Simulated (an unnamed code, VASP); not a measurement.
Two plane-wave programs on LiC2

```
Li C
1.0
     2.53237   -3.07004    0.00000
     2.53237    3.07004    0.00000
    -2.42873    0.00000    2.55153
Li C
1 2
Direct
  0.97796 0.02204 0.50000
  0.34527 0.65647 0.68178
  0.34353 0.65473 0.31822
```

Change from the starting cell: the structure that the rattled cell fell into.

Alike in both runs: task single point; functional PBE; k mesh 6 × 6 × 6; occupations gaussian, width 0.1 eV; no spin polarisation.

|  | VASP | unnamed code |
| --- | --- | --- |
| version | VASP 6.6.1 | unnamed code |
| potentials or method | VASP PAW PBE potentials, release 64 (Li_sv, C_h) | scalar-relativistic, plane waves, PAW |
| plane-wave cutoff (eV) | 1300 | 420 |
| valence electrons in the cell | 11 | 11 |

VASP gave:

- gap on the k mesh at the Fermi level (eV): none
- pressure (GPa): -0.5
- traceless stress, the component that is largest in VASP (GPa): 0.89
- rms of the force components (eV/Å): 0.160

Task: Estimate the unnamed code's values.

Result: gap on the k mesh at the Fermi level (eV): none; pressure (GPa): -0.5; traceless stress, the component that is largest in VASP (GPa): 0.85; rms of the force components (eV/Å): 0.150.

Atom by atom the forces differ by 0.010 eV/Å (rms over components). A gap of «none» marks a metal or a gap that the smearing closes.

The k mesh is coarse, so the values compare programs but aren't converged.

Cost of the runs:

|  | VASP | unnamed code |
| --- | --- | --- |
| wall time | not given | 2.8 s |
| run on | 1 core | 1 thread |
| processor | Intel Xeon 6975P-C (Granite Rapids) | Arm Neoverse V1 |
| launch command | `mpirun -np 1 vasp_std > vasp.out` | `dft run input.yaml --threads 1 --pin off --max-ram 2560MiB --backend cpu --events-out ev --progress --plain --runs-dir out` |

Each run was timed once on a host shared with other jobs, which can slow it. A run may also have computed things that aren't shown. The unnamed code was a development build.
